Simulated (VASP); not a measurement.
# ScIn2Sb3 (P4/mmm) in VASP: a series of runs

Runs on ScIn2Sb3. Level: PBE. Tasks: single point.

Program: VASP 6.6.1. These are calculated values, not measurements. Logs are shortened: lines on timing, memory, paths and dates and some standing lists are left out, and cuts for length are marked.

**1. The cell of the first run**

It takes space group P4/mmm (No. 123, tetragonal). The conventional cell has a = 5.804 Å, b = 5.804 Å, c = 5.823 Å, α = 90.00°, β = 90.00°, γ = 90.00°. Sc (site symmetry 4/mmm) has 2 Sb at 2.91 Å within 3.8 Å. Within 3.8 Å of In (site symmetry mmm) lie 6 Sb at 2.90 to 3.26 Å. Within 3.8 Å of Sb (site symmetry 4/mmm) lie 4 In at 2.90 Å and 2 Sc at 2.91 Å. Sb (site symmetry 4mm) has 2 Sb at 2.86 to 2.97 Å and 4 In at 3.26 Å within 3.8 Å.

The cell was generated, and may not be a known phase.

**2. Single point, PBE**

INCAR

```
SYSTEM = ScIn2Sb3
PREC = Accurate
ENCUT = 500
EDIFF = 1E-6
ISMEAR = 0
SIGMA = 0.2
LREAL = .False.
LASPH = .True.
NELM = 120
ALGO = Normal
ISIF = 2
LWAVE = .False.
LCHARG = .False.
GGA = PE
NBANDS = 35
GGA_COMPAT = .False.
```

KPOINTS

```
Automatic mesh
0
Gamma
  3 3 3
  0 0 0
```

POSCAR

```
ScIn2Sb3
1.0
    5.8042831088      0.0000000000      0.0000000000
    0.0000000000      5.8042831088      0.0000000000
    0.0000000000      0.0000000000      5.8233401627
Sc In Sb
1 2 3
Direct
    0.0000000000      0.0000000000      0.5000000000
    0.5000000000      0.0000000000      0.0000000000
    0.0000000000      0.5000000000      0.0000000000
    0.0000000000      0.0000000000      0.0000000000
    0.5000000000      0.5000000000      0.2547224941
    0.5000000000      0.5000000000      0.7452775059
```

Potentials or basis: VASP PAW PBE potentials, release 64 (Sc_sv, In_d, Sb).

On the command line:

```
> cat potpaw_PBE.64/Sc_sv/POTCAR potpaw_PBE.64/In_d/POTCAR potpaw_PBE.64/Sb/POTCAR > POTCAR
> mpirun -np 1 vasp_std > vasp.out
```

OUTCAR:

```text
SYSTEM = ScIn2Sb3
   PREC = Accurate
   ENCUT = 500
   EDIFF = 1E-6
   ISMEAR = 0
   LREAL = .False.
   LASPH = .True.
   NELM = 120
   ISIF = 2
   GGA = PE

 ion  position               nearest neighbor table
   1  0.000  0.000  0.500-   4 2.91   4 2.91
   2  0.500  0.000  0.000-   4 2.90   4 2.90   6 3.26   5 3.26   6 3.26   5 3.26
   3  0.000  0.500  0.000-   4 2.90   4 2.90   6 3.26   5 3.26   5 3.26   6 3.26
   4  0.000  0.000  0.000-   2 2.90   3 2.90   3 2.90   2 2.90   1 2.91   1 2.91
   5  0.500  0.500  0.255-   6 2.86   6 2.97   2 3.26   3 3.26   2 3.26   3 3.26
   6  0.500  0.500  0.745-   5 2.86   5 2.97   3 3.26   2 3.26   2 3.26   3 3.26

  LATTYP: Found a simple tetragonal cell.
 ALAT       =     5.8042831088
 C/A-ratio  =     1.0032832744

  Lattice vectors:

 A1 = (   5.8042831088,   0.0000000000,   0.0000000000)
 A2 = (   0.0000000000,   5.8042831088,   0.0000000000)
 A3 = (   0.0000000000,   0.0000000000,   5.8233401627)

Analysis of symmetry for initial positions (statically):
=====================================================================
 Subroutine PRICEL returns:
 Original cell was already a primitive cell.

 Routine SETGRP: Setting up the symmetry group for a
 simple tetragonal supercell.

 Subroutine GETGRP returns: Found 16 space group operations
 (whereof 16 operations were pure point group operations)
 out of a pool of 16 trial point group operations.

The static configuration has the point symmetry D_4h.

Analysis of symmetry for dynamics (positions and initial velocities):
=====================================================================
 Subroutine PRICEL returns:
 Original cell was already a primitive cell.

 Routine SETGRP: Setting up the symmetry group for a
 simple tetragonal supercell.

 Subroutine GETGRP returns: Found 16 space group operations
 (whereof 16 operations were pure point group operations)
 out of a pool of 16 trial point group operations.

The dynamic configuration has the point symmetry D_4h.

 Subroutine INISYM returns: Found 16 space group operations
 (whereof 16 operations are pure point group operations),
 and found     1 'primitive' translations

----------------------------------------------------------------------------------------

                                     Primitive cell

  volume of cell :     196.1866

  direct lattice vectors                    reciprocal lattice vectors
     5.804283109  0.000000000  0.000000000     0.172286565  0.000000000  0.000000000
     0.000000000  5.804283109  0.000000000     0.000000000  0.172286565  0.000000000
     0.000000000  0.000000000  5.823340163     0.000000000  0.000000000  0.171722752

  length of vectors
     5.804283109  5.804283109  5.823340163     0.172286565  0.172286565  0.171722752

  position of ions in fractional coordinates (direct lattice)
     0.000000000  0.000000000  0.500000000
     0.500000000  0.000000000  0.000000000
     0.000000000  0.500000000  0.000000000
     0.000000000  0.000000000  0.000000000
     0.500000000  0.500000000  0.254722494
     0.500000000  0.500000000  0.745277506

  ion indices of the primitive-cell ions
   primitive index   ion index
                 1           1
                 2           2
                 3           3
                 4           4
                 5           5
                 6           6

----------------------------------------------------------------------------------------

 KPOINTS: Automatic mesh

Automatic generation of k-mesh.
 Grid dimensions read from file:
 generate k-points for:    3    3    3

 Generating k-lattice:

  Cartesian coordinates                     Fractional coordinates (reciprocal lattice)
     0.057428855  0.000000000  0.000000000     0.333333333  0.000000000  0.000000000
     0.000000000  0.057428855  0.000000000     0.000000000  0.333333333  0.000000000
     0.000000000  0.000000000  0.057240917     0.000000000  0.000000000  0.333333333

  Length of vectors
     0.057428855  0.057428855  0.057240917

  Shift w.r.t. Gamma in fractional coordinates (k-lattice)
     0.000000000  0.000000000  0.000000000

 Subroutine IBZKPT returns following result:
 ===========================================

 Found      6 irreducible k-points:

 Following reciprocal coordinates:
            Coordinates               Weight
  0.000000  0.000000  0.000000      1.000000
  0.333333  0.000000  0.000000      4.000000
  0.333333  0.333333  0.000000      4.000000
  0.000000  0.000000  0.333333      2.000000
  0.333333  0.000000  0.333333      8.000000
  0.333333  0.333333  0.333333      8.000000
   k-points           NKPTS =      6   k-points in BZ     NKDIM =      6   number of bands    NBANDS=     35
   number of dos      NEDOS =    301   number of ions     NIONS =      6
   total plane-waves  NPLWV =  74088
   dimension x,y,z NGX =    42 NGY =   42 NGZ =   42
   dimension x,y,z NGXF=    84 NGYF=   84 NGZF=   84
   ions per type =               1   2   3
   NGX,Y,Z   is equivalent  to a cutoff of  12.03, 12.03, 11.99 a.u.
   NGXF,Y,Z  is equivalent  to a cutoff of  24.06, 24.06, 23.98 a.u.
 SYSTEM =  ScIn2Sb3
   PREC   = accura    normal or accurate (medium, high low for compatibility)
   ISTART =      0    job   : 0-new  1-cont  2-samecut
   ICHARG =      2    charge: 1-file 2-atom 10-const
   ISPIN  =      1    spin polarized calculation?
   LNONCOLLINEAR =      F non collinear calculations
   LSORBIT =      F    spin-orbit coupling
   LASPH  =      T    aspherical Exc in radial PAW
   ENCUT  =  500.0 eV  36.75 Ry    6.06 a.u.  10.58 10.58 10.62*2*pi/ulx,y,z
   NELM   =    120;   NELMIN=  2; NELMDL= -5     # of ELM steps
   EDIFF  = 0.1E-05   stopping-criterion for ELM
   LREAL  =      F    real-space projection
   EDIFFG = 0.1E-04   stopping-criterion for IOM
   NSW    =      0    number of steps for IOM
   IBRION =     -1    ionic relax: 0-MD 1-quasi-New 2-CG
   NFREE  =      0    steps in history (QN), initial steepest desc. (CG)
   ISIF   =      2    stress and relaxation
   ISYM   =      2    0-nonsym 1-usesym 2-fastsym
   POTIM  = 0.5000    time-step for ionic-motion
   TEBEG  =    0.0;   TEEND  =   0.0 temperature during run
   PSTRESS=    0.0 pullay stress
   NELECT =      52.0000    total number of electrons
   NUPDOWN=      -1.0000    fix difference up-down
   EMIN   =  10.00;   EMAX   =-10.00  energy-range for DOS
   EFERMI =   0.00;   METHOD = LEGACY
   ISMEAR =     0;   SIGMA  =   0.20  broadening in eV -4-tet -1-fermi 0-gaus
   EFERMI_NEDOS =   21; number of points for ismear=-14 and -15
   IALGO  =     38    algorithm
   IMIX   =      4    mixing-type and parameters
     AMIX     =   0.40;   BMIX     =  1.00
     AMIX_MAG =   1.60;   BMIX_MAG =  1.00
  volume/ion in A,a.u.               =      32.70       220.66
  Fermi-wavevector in a.u.,A,eV,Ry     =   1.051605  1.987246 15.046330  1.105874
  Thomas-Fermi vector in A             =   2.186655
   LORBIT       =      0    0 simple, 1 ext, 2 COOP (PROOUT), +10 PAW based schemes
   GGA     = PE    functional components
   LHFCALC =     F    Hartree Fock is set to
   AEXX    =    0.0000 exact exchange contribution
   IVDW    =     0    specifies the selected vdW correction
   LEPSILON=     F    determine dielectric tensor
   LRPA    =     F    only Hartree local field effects (RPA)
 non-spin polarized calculation
 Gauss-broadening in eV      SIGMA  =   0.20
  energy-cutoff  :      500.00
  volume of cell :      196.19
 maximum number of plane-waves:      5009
 NGX is ok and might be reduce to    42

 number of electron      51.9999983 magnetization

 Free energy of the ion-electron system (eV)
  ---------------------------------------------------
  ext. energy  EPLUGINS =         0.00000000
  ---------------------------------------------------
  free energy    TOTEN  =       -22.45049356 eV

  energy without entropy =      -22.32716494  energy(sigma->0) =      -22.38882925

 E-fermi :   5.3351     XC(G=0):  -8.9894

 val. band max:        5.2067884780   @ k =   0.0000   0.0000   0.0000
 cond. band min:       5.3624103645   @ k =   0.3333   0.3333   0.3333
 fundamental gap:      0.1556218865
 Fermi energy:         5.3350773501

 k-point     1 :       0.0000    0.0000    0.0000
  band No.  band energies     occupation
      1     -45.7909      2.00000
      2     -24.4990      2.00000
      3     -24.4990      2.00000
      4     -24.2151      2.00000
      5      -9.3514      2.00000
      6      -9.1763      2.00000
[... 27 lines left out ...]
     34       7.2140      0.00000
     35       8.2043      0.00000

 k-point     2 :       0.3333    0.0000    0.0000
  band No.  band energies     occupation
      1     -45.7909      2.00000
      2     -24.4991      2.00000
      3     -24.4990      2.00000
      4     -24.2151      2.00000
      5      -9.2980      2.00000
      6      -9.2076      2.00000
[... 27 lines left out ...]
     34       7.9247      0.00000
     35       8.3453      0.00000

 k-point     3 :       0.3333    0.3333    0.0000
  band No.  band energies     occupation
      1     -45.7909      2.00000
      2     -24.4991      2.00000
      3     -24.4991      2.00000
      4     -24.2151      2.00000
      5      -9.2645      2.00000
      6      -9.2200      2.00000
[... 27 lines left out ...]
     34       7.5048      0.00000
     35       7.9122      0.00000

 k-point     4 :       0.0000    0.0000    0.3333
  band No.  band energies     occupation
      1     -45.7910      2.00000
      2     -24.4989      2.00000
      3     -24.4989      2.00000
      4     -24.2143      2.00000
      5      -9.3483      2.00000
      6      -9.1753      2.00000
[... 27 lines left out ...]
     34       8.0960      0.00000
     35       9.0414      0.00000

 k-point     5 :       0.3333    0.0000    0.3333
  band No.  band energies     occupation
      1     -45.7910      2.00000
      2     -24.4990      2.00000
      3     -24.4989      2.00000
      4     -24.2143      2.00000
      5      -9.2960      2.00000
      6      -9.2071      2.00000
[... 27 lines left out ...]
     34       8.3220      0.00000
     35       8.3338      0.00000

 k-point     6 :       0.3333    0.3333    0.3333
  band No.  band energies     occupation
      1     -45.7909      2.00000
      2     -24.4990      2.00000
      3     -24.4990      2.00000
      4     -24.2143      2.00000
      5      -9.2635      2.00000
      6      -9.2198      2.00000
[... 27 lines left out ...]
     34       8.3416      0.00000
     35       8.4072      0.00000

------------------------ aborting loop because EDIFF is reached ----------------------------------------

  FORCE on cell =-STRESS in cart. coord.  units (eV):
  Direction    XX          YY          ZZ          XY          YZ          ZX
  --------------------------------------------------------------------------------------
  -------------------------------------------------------------------------------------
  Total        0.2747661      0.2747661     -0.1593245      0.0000000      0.0000000     -0.0000000
  in kB        2.2439043      2.2439043     -1.3011390      0.0000000      0.0000000     -0.0000000
  external PRESSURE =       1.0622232 kB  Pullay stress =       0.0000000 kB

 VOLUME and BASIS-vectors are now :
 -----------------------------------------------------------------------------
  energy-cutoff  :      500.00
  volume of cell :      196.19
      direct lattice vectors                 reciprocal lattice vectors
     5.804283109  0.000000000  0.000000000     0.172286565  0.000000000  0.000000000
     0.000000000  5.804283109  0.000000000     0.000000000  0.172286565  0.000000000
     0.000000000  0.000000000  5.823340163     0.000000000  0.000000000  0.171722752

 POSITION                                       TOTAL-FORCE (eV/Angst)
 -----------------------------------------------------------------------------------
      0.00000      0.00000      2.91167         0.000000      0.000000      0.000000
      2.90214      0.00000      0.00000         0.000000      0.000000      0.000000
      0.00000      2.90214      0.00000         0.000000      0.000000      0.000000
      0.00000      0.00000      0.00000         0.000000      0.000000      0.000000
      2.90214      2.90214      1.48334        -0.000000      0.000000     -0.013082
      2.90214      2.90214      4.34000         0.000000     -0.000000      0.013082
 -----------------------------------------------------------------------------------
    total drift:                                0.000000      0.000000     -0.000000

  FREE ENERGIE OF THE ION-ELECTRON SYSTEM (eV)
  ---------------------------------------------------
  free  energy   TOTEN  =       -22.4504935558 eV

  energy  without entropy=      -22.3271649399  energy(sigma->0) =      -22.38882925
```

Run time: 66 s. Hardware: 1 thread of Intel Xeon 8481C, shared host; peak memory 0.27 GiB.

Results:

- Free energy: -22.4505 eV
- Pressure: 0.1 GPa
- Largest force: 0.013 eV/Å
- Band gap on the k mesh: zero (bands 26 and 27 overlap by 0.87 eV)

Forces in eV/Å, atoms in the order of the input:
```
Sc   0.000  0.000  0.000
In   0.000  0.000  0.000
In   0.000  0.000  0.000
Sb   0.000  0.000  0.000
Sb   0.000  0.000 -0.013
Sb   0.000  0.000  0.013
```

Caveat: the k points lie up to 0.36 Å⁻¹ apart, too coarse for converged energies and pressures of a metal; spin-orbit coupling is left out, which moves the levels of the heavy elements.

**3. Single point, PBE**

This run uses another cell than the first one, of 25.74 Å³/atom.

Changes to INCAR since step 2:

```diff
@@ -12,4 +12,6 @@
 LWAVE = .False.
-LCHARG = .False.
+LCHARG = .True.
 GGA = PE
+LELF = .True.
+LVHAR = .True.
 NBANDS = 35
```

KPOINTS

```
regular mesh
0
Gamma
  4 4 2
  0 0 0
```

POSCAR

```
ScIn2Sb3
1.0
    3.5219540920      0.0000000000      0.0000000000
    0.0000000000      3.5219540920      0.0000000000
    0.0000000000      0.0000000000     12.4484959893
Sc In Sb
1 2 3
Direct
    0.0000000000      0.0000000000      0.0000000000
    0.5000000000      0.5000000000      0.8442059906
    0.5000000000      0.5000000000      0.1557940094
    0.0000000000      0.0000000000      0.6773617668
    0.0000000000      0.0000000000      0.3226382332
    0.5000000000      0.5000000000      0.5000000000
```

Potentials or basis: VASP PAW PBE potentials, release 64 (Sc_sv, In_d, Sb).

On the command line:

```
> cat potpaw_PBE.64/Sc_sv/POTCAR potpaw_PBE.64/In_d/POTCAR potpaw_PBE.64/Sb/POTCAR > POTCAR
> mpirun -np 1 vasp_std > vasp.out
```

Wall time 75 s (1 thread of Intel Xeon 8481C, shared host); peak memory 0.28 GiB.

The run converged. Its results:

```yaml
Free_energy: -23.6668 eV
Pressure: 0.0 GPa
Largest_force: 0.005 eV/Å
Band_gap_on_the_k_mesh: zero (bands 26 and 27 overlap by 2.45 eV)
```

Forces in eV/Å, atoms in the order of the input:
```
Sc   0.000  0.000  0.000
In   0.000  0.000  0.001
In   0.000  0.000 -0.001
Sb   0.000  0.000  0.005
Sb   0.000  0.000 -0.005
Sb   0.000  0.000  0.000
```

Stress tensor (GPa, compression positive):
```
-0.09  0.00  0.00
 0.00 -0.09  0.00
 0.00  0.00  0.12
```

Levels at points of the mesh, in eV from the Fermi level:
```tsv
k point	band 23	band 24	band 25	band 26	band 27	band 28	band 29	band 30
(0.00, 0.00, 0.00)	-0.08	-0.08	0.78	0.78	1.02	1.78	1.78	2.06
(0.50, 0.00, 0.00)	-2.95	-2.34	0.16	0.26	1.21	1.68	1.80	2.14
(0.50, 0.50, 0.00)	-2.76	-1.91	-1.91	-1.47	-0.90	-0.90	-0.70	-0.36
(0.00, 0.00, 0.50)	-0.08	-0.05	-0.01	1.11	1.11	1.26	1.26	1.78
(0.50, 0.00, 0.50)	-2.24	-0.98	-0.64	-0.39	1.21	1.23	1.80	2.12
(0.50, 0.50, 0.50)	-2.52	-2.08	-2.08	-1.52	-1.34	-0.53	-0.40	-0.40
```

Caveat: the k points lie up to 0.45 Å⁻¹ apart, too coarse for converged energies and pressures of a metal; spin-orbit coupling is left out, which moves the levels of the heavy elements.

The gap in the log of VASP goes by the Fermi energy; the results here count the filled bands.